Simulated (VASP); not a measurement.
# WSe2 (Cm) in VASP: notebook

Runs on WSe2. Level: PBEsol. Tasks: single point.

Program: VASP 6.6.1. These are calculated values, not measurements. Logs are shortened: lines on timing, memory, paths and dates and some standing lists are left out, and cuts for length are marked.

### 1 The cell of the first run

It takes space group Cm (No. 8, monoclinic). Conventional cell: a = 5.666 Å, b = 3.271 Å, c = 13.254 Å, α = 90.00°, β = 94.09°, γ = 90.00°. W (site symmetry m) has 6 Se at 2.52 Å and 6 W at 3.27 Å within 3.3 Å. W (site symmetry m) has 5 Se at 2.34 to 2.52 Å within 3.1 Å. Within 3.1 Å of Se (site symmetry m) lie 2 W at 2.34 Å. Within 3.4 Å of Se (site symmetry m) lie 3 W at 2.52 Å and 7 Se at 3.27 to 3.35 Å. Se (site symmetry m) has 3 W at 2.52 Å and 6 Se at 3.27 Å within 3.3 Å. Within 3.4 Å of Se (site symmetry m) lie 3 W at 2.52 Å and 7 Se at 3.27 to 3.35 Å.

### 2 Single point, PBEsol (the part above a cut slid along it)

INCAR

```
ALGO     = Normal         # electronic algorithm
EDIFF    = 1E-7           # SCF threshold, eV
ENCUT    = 520            # plane-wave cutoff, eV
GGA      = PS             # functional
ISIF     = 2              # what is computed and relaxed
ISMEAR   = 0              # smearing method
LASPH    = True           # aspherical terms in the spheres
LCHARG   = False          # write CHGCAR
LREAL    = False          # projectors in reciprocal space
LWAVE    = False          # write WAVECAR
NBANDS   = 35             # bands
NELM     = 80             # most SCF steps
PREC     = Accurate       # precision mode
SIGMA    = 0.05           # smearing width, eV
```

KPOINTS

```
k-points
0
Gamma
  9 9 2
```

POSCAR

```
WSe2
1.0
   -3.2711504052      0.0000000000      0.0000000000
   -1.6355752026     -2.8328993505      0.0000000000
   -0.8179511588     -0.4722443217     13.2206689562
W Se
2 4
Direct
    0.2394312233      0.2394312233      0.5633000000
    0.6561145567      0.6561145567      0.0633000000
    0.1771877469      0.1771877469      0.9366861811
    0.5938710803      0.5938710803      0.4366861811
    0.3016746997      0.3016746997      0.1899138189
    0.5516580331      0.5516580331      0.6899138189
```

Potentials or basis: VASP PAW PBE potentials, release 64 (W_sv, Se).

Started as:

```bash
cat potpaw_PBE.64/W_sv/POTCAR potpaw_PBE.64/Se/POTCAR > POTCAR
mpirun -np 1 vasp_std > vasp.out
```

OUTCAR:

```text
EDIFF = 1E-7
   ENCUT = 520
   GGA = PS
   ISIF = 2
   ISMEAR = 0
   LASPH = True
   LREAL = False
   NELM = 80
   PREC = Accurate

 ion  position               nearest neighbor table
   1  0.239  0.239  0.563-   6 2.52   6 2.52   4 2.52   4 2.52   4 2.52   6 2.52
   2  0.656  0.656  0.063-   3 2.34   3 2.34   5 2.52   5 2.52   5 2.52
   3  0.177  0.177  0.937-   2 2.34   2 2.34
   4  0.594  0.594  0.437-   1 2.52   1 2.52   1 2.52
   5  0.302  0.302  0.190-   2 2.52   2 2.52   2 2.52
   6  0.552  0.552  0.690-   1 2.52   1 2.52   1 2.52

  LATTYP: Found a base centered monoclinic cell.
 ALAT       =     5.6657987010
 B/A-ratio  =     0.5773502692
 C/A-ratio  =     2.3393636092
 COS(beta)  =    -0.0712586959

  Lattice vectors:

 A1 = (   3.2711504052,   0.0000000000,   0.0000000000)
 A2 = (   1.6355752026,   2.8328993505,   0.0000000000)
 A3 = (  -0.8179511588,  -0.4722443217,  13.2206689562)

Analysis of symmetry for initial positions (statically):
=====================================================================
 Subroutine PRICEL returns:
 Original cell was already a primitive cell.

 Routine SETGRP: Setting up the symmetry group for a
 base centered monoclinic supercell.

 Subroutine GETGRP returns: Found  2 space group operations
 (whereof  2 operations were pure point group operations)
 out of a pool of  4 trial point group operations.

The static configuration has the point symmetry C_1h.

Analysis of symmetry for dynamics (positions and initial velocities):
=====================================================================
 Subroutine PRICEL returns:
 Original cell was already a primitive cell.

 Routine SETGRP: Setting up the symmetry group for a
 base centered monoclinic supercell.

 Subroutine GETGRP returns: Found  2 space group operations
 (whereof  2 operations were pure point group operations)
 out of a pool of  4 trial point group operations.

The dynamic configuration has the point symmetry C_1h.

 Subroutine INISYM returns: Found  2 space group operations
 (whereof  2 operations are pure point group operations),
 and found     1 'primitive' translations

----------------------------------------------------------------------------------------

                                     Primitive cell
[... 98 lines left out ...]
   NELM   =     80;   NELMIN=  2; NELMDL= -5     # of ELM steps
   EDIFF  = 0.1E-06   stopping-criterion for ELM
   LREAL  =      F    real-space projection
   EDIFFG = 0.1E-05   stopping-criterion for IOM
   NSW    =      0    number of steps for IOM
   IBRION =     -1    ionic relax: 0-MD 1-quasi-New 2-CG
   NFREE  =      0    steps in history (QN), initial steepest desc. (CG)
   ISIF   =      2    stress and relaxation
   ISYM   =      2    0-nonsym 1-usesym 2-fastsym
   POTIM  = 0.5000    time-step for ionic-motion
   TEBEG  =    0.0;   TEEND  =   0.0 temperature during run
   PSTRESS=    0.0 pullay stress
   NELECT =      52.0000    total number of electrons
   NUPDOWN=      -1.0000    fix difference up-down
   EMIN   =  10.00;   EMAX   =-10.00  energy-range for DOS
   EFERMI =   0.00;   METHOD = LEGACY
   ISMEAR =     0;   SIGMA  =   0.05  broadening in eV -4-tet -1-fermi 0-gaus
   EFERMI_NEDOS =   21; number of points for ismear=-14 and -15
   IALGO  =     38    algorithm
   IMIX   =      4    mixing-type and parameters
     AMIX     =   0.40;   BMIX     =  1.00
     AMIX_MAG =   1.60;   BMIX_MAG =  1.00
  volume/ion in A,a.u.               =      20.42       137.79
  Fermi-wavevector in a.u.,A,eV,Ry     =   1.230309  2.324947 20.594602  1.513661
  Thomas-Fermi vector in A             =   2.365163
   LORBIT       =      0    0 simple, 1 ext, 2 COOP (PROOUT), +10 PAW based schemes
   GGA     = PS    functional components
   LHFCALC =     F    Hartree Fock is set to
   AEXX    =    0.0000 exact exchange contribution
   IVDW    =     0    specifies the selected vdW correction
   LEPSILON=     F    determine dielectric tensor
   LRPA    =     F    only Hartree local field effects (RPA)
 non-spin polarized calculation
 Gauss-broadening in eV      SIGMA  =   0.05
  energy-cutoff  :      520.00
  volume of cell :      122.51
 maximum number of plane-waves:      3342
   NGX = 13   NGY = 13   NGZ = 49

 number of electron      52.0000004 magnetization

 Free energy of the ion-electron system (eV)
  ---------------------------------------------------
  ext. energy  EPLUGINS =         0.00000000
  ---------------------------------------------------
  free energy    TOTEN  =       -44.66993398 eV

  energy without entropy =      -44.66676224  energy(sigma->0) =      -44.66834811

 E-fermi :   6.4943     XC(G=0): -10.8333

 val. band max:        6.4846568235   @ k =  -0.1111   0.1111   0.0000
 cond. band min:       6.4950148216   @ k =   0.4444  -0.0000   0.0000
 fundamental gap:      0.0103579980
 Fermi energy:         6.4943254311

 k-point     1 :       0.0000    0.0000    0.0000
  band No.  band energies     occupation
      1     -68.1584      2.00000
      2     -68.1188      2.00000
      3     -32.4561      2.00000
      4     -32.4256      2.00000
      5     -32.3315      2.00000
      6     -32.2744      2.00000
[... 901 lines left out ...]
     34      10.3750      0.00000
     35      10.7505      0.00000

 [... further k-points ...]

------------------------ aborting loop because EDIFF is reached ----------------------------------------

  FORCE on cell =-STRESS in cart. coord.  units (eV):
  Direction    XX          YY          ZZ          XY          YZ          ZX
  --------------------------------------------------------------------------------------
  -------------------------------------------------------------------------------------
  Total        0.9987247      3.4308399      6.6809308     -2.1062735      0.1360213      0.2355957
  in kB       13.0608454     44.8668874     87.3700261    -27.5448404      1.7788223      3.0810078
  external PRESSURE =      48.4325863 kB  Pullay stress =       0.0000000 kB

 VOLUME and BASIS-vectors are now :
 -----------------------------------------------------------------------------
  energy-cutoff  :      520.00
  volume of cell :      122.51
      direct lattice vectors                 reciprocal lattice vectors
    -3.271150405  0.000000000  0.000000000    -0.305702849  0.176497622 -0.012609044
    -1.635575203 -2.832899350  0.000000000     0.000000000 -0.352995245 -0.012609044
    -0.817951159 -0.472244322 13.220668956     0.000000000  0.000000000  0.075639138

 POSITION                                       TOTAL-FORCE (eV/Angst)
 -----------------------------------------------------------------------------------
     -1.63558     -0.94430      7.44720        -0.011553     -0.006670     -0.021420
     -3.27115     -1.88860      0.83687         1.035838      0.598041      3.510153
     -1.63558     -0.94430     12.38362        -0.574237     -0.331536     -3.718543
     -3.27115     -1.88860      5.77328         0.000744      0.000429     -0.067406
     -1.63558     -0.94430      2.51079        -0.446308     -0.257676      0.202631
     -3.27115     -1.88860      9.12112        -0.004484     -0.002589      0.094586
 -----------------------------------------------------------------------------------
    total drift:                                0.000157      0.000090     -0.000136

  FREE ENERGIE OF THE ION-ELECTRON SYSTEM (eV)
  ---------------------------------------------------
  free  energy   TOTEN  =       -44.6699339751 eV

  energy  without entropy=      -44.6667622438  energy(sigma->0) =      -44.66834811
```

stdout:

```text
POSCAR found type information on POSCAR W Se
 POSCAR found :  2 types and       6 ions
 scaLAPACK will be used
 -----------------------------------------------------------------------------
|                                                                             |
|                                                                             |
|     You enforced a specific xc type in the INCAR file but a different       |
|     I HOPE YOU KNOW WHAT YOU ARE DOING!                                     |
|                                                                             |
 -----------------------------------------------------------------------------

 LDA part: xc-table for (Slater+PW92), standard interpolation
 POSCAR, INCAR and KPOINTS ok, starting setup
 FFT: planning ... GRIDC
 FFT: planning ... GRID_SOFT
 FFT: planning ... GRID
 WAVECAR not read
 entering main loop
```

Wall time 2.3 min (1 thread of AMD EPYC 9R45 (Zen 5), shared host); peak memory 0.31 GiB.

What came out:

| Item | Value |
| --- | --- |
| Free energy | -44.6699 eV |
| Pressure | 4.8 GPa |
| Largest force | 3.777 eV/Å |
| Band gap on the k mesh | zero (bands 26 and 27 overlap by 0.02 eV) |

Forces on the atoms (eV/Å):
```
W   -0.012 -0.007 -0.021
W    1.036  0.598  3.510
Se  -0.574 -0.332 -3.719
Se   0.001  0.000 -0.067
Se  -0.446 -0.258  0.203
Se  -0.004 -0.003  0.095
```

Levels at points of the mesh, in eV from the Fermi level:
```tsv
k point	band 24	band 25	band 26	band 27	band 28	band 29
(0.00, 0.00, 0.00)	-1.67	-0.97	-0.59	0.57	1.21	2.33
(0.00, 0.00, 0.50)	-1.15	-0.90	-0.68	0.57	1.21	2.33
```

Caveat: the cell differs from its parent crystal (the part above a cut slid along it); the stress differs along the axes, from 1 to 9 GPa; the PAW data sets were made with another functional, which shifts forces and pressure a little; spin-orbit coupling is left out, which moves the levels of the heavy elements; this functional lacks dispersion, which binds layers or chains, so the pressure and a relaxed spacing across them are unreliable.

(Continued in part 2 of 2.)

The gap in the log of VASP goes by the Fermi energy; the results here count the filled bands.